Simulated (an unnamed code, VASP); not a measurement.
Two plane-wave programs on S

```
S
1.0
     1.63850    0.94599    0.86133
    -1.63850    0.94599    0.86133
     0.00000   -1.89198    0.86133
S
1
Direct
  0.00000 0.00000 0.00000
```

Alike in both runs: task relaxation of cell and atoms; functional PBEsol; k mesh 14 × 14 × 14; occupations fermi-dirac, width 0.1 eV; no spin polarisation.

|  | VASP | unnamed code |
| --- | --- | --- |
| version | VASP 6.6.1 | unnamed code |
| potentials or method | VASP PAW PBE potentials, release 64 (S), cutoff 500 eV | plane waves, PAW |
| valence electrons in the cell | 6 | 6 |

```csv
,VASP,unnamed code,unnamed code less VASP
relaxed volume (Å³/atom),15.95,16.41,+0.457
relaxed cell length with the largest relative difference (Å),2.532,2.541,+0.0089
```

VASP's potentials were made for PBE, not for PBEsol.

Noted on VASP's run: the volume moved by over 15 %.
